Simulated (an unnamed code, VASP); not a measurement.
# TiCo in VASP and in the unnamed code

The input INCAR:

```
PREC = Accurate ; ENCUT = 600
EDIFF = 1E-6 ; ISMEAR = -1
SIGMA = 0.05 ; LREAL = False
LASPH = True ; NELM = 150
ALGO = Normal ; ISIF = 3
LWAVE = False ; LCHARG = False
ISPIN = 2 ; MAGMOM = 2 1
LORBIT = 11 ; LMAXMIX = 4
GGA = RE ; IVDW = 12
IBRION = 2 ; NSW = 60
EDIFFG = -0.01
```

The input KPOINTS:

```
regular mesh
0
Gamma
  9 9 9
```

Contents of POSCAR:

```
TiCo
1.0
    2.9861109900      0.0000000000      0.0000000000
    0.0000000000      2.9861109900      0.0000000000
    0.0000000000      0.0000000000      2.9861109900
Co Ti
1 1
Direct
    0.5000000000      0.5000000000      0.5000000000
    0.0000000000      0.0000000000      0.0000000000
```

File input.yaml:

```yaml
crystal:
  lattice:
    - [2.98611099, 0.0, 0.0]
    - [0.0, 2.98611099, 0.0]
    - [0.0, 0.0, 2.98611099]
  atoms:
    - { symbol: Co, position: [0.5, 0.5, 0.5], spin: 2.0 }
    - { symbol: Ti, position: [0.0, 0.0, 0.0], spin: 1.0 }
hamiltonian:
  xc: revpbe
  pseudopotentials: { kind: paw }
  dispersion: d3bj
magnetization:
  spin_polarized: true
kpoints:
  mp_grid: { grid: [9, 9, 9] }
scf:
  occupations: { method: fermi_dirac, width: 0.05 }
output:
  forces: true
  stress: true
relax:
  f_tol: 0.01
  max_steps: 40
  cell: { stress_tol: 0.05 }
```

Alike in both runs: task relaxation of cell and atoms; functional revPBE; dispersion D3(BJ); k mesh 9 × 9 × 9; occupations fermi-dirac, width 0.05 eV; collinear spin.

|  | VASP | unnamed code |
| --- | --- | --- |
| version | VASP 6.6.1 | unnamed code |
| potentials or method | VASP PAW PBE potentials, release 64 (Co, Ti_sv) | unnamed-code PAW |
| plane-wave cutoff (eV) | 600 | 420 |
| valence electrons in the cell | 21 | 29 |

The unnamed code gave:

* net moment per atom (μB): 0.37
* size of the moment on the site where the two differ most (μB): 0.82
* relaxed volume (Å³/atom): 12.52
* relaxed length of the cell vector where the two differ most in proportion (Å): 2.925

**Question.** What did VASP give for the same quantities?

**Answer.** net moment per atom (μB): 0.35; size of the moment on the site where the two differ most (μB): 0.75; relaxed volume (Å³/atom): 12.46; relaxed length of the cell vector where the two differ most in proportion (Å): 2.921.

VASP's potentials were made for PBE, not for revPBE. Site moments also hang on the region over which each program counts them. VASP's potentials hold 21 valence electrons a cell and the unnamed code's 29, so a difference there can come from the potentials and not from the codes.

Noted on the unnamed code's run: the plane-wave basis is chosen anew once the cell has moved, so the energies of steps on either side of that aren't comparable.

Run times:

|  | VASP | unnamed code |
| --- | --- | --- |
| wall time | not given | 4 s |
| run on | 1 core | 2 threads |
| processor | Intel Xeon Platinum 8488C (Sapphire Rapids) | Intel Xeon 6975P-C (Granite Rapids) |
| launch command | `mpirun -np 1 vasp_std > vasp.out` | `dft run input.yaml --threads 2 --pin off --max-ram 5632MiB --backend cpu --events-out ev --progress --plain --runs-dir out` |

Each time is that of a single run on a host shared with other jobs, which can slow it. The unnamed code's time covers its whole relaxation, of 5 steps. The unnamed code was a development build. These times show the scale of the cost.
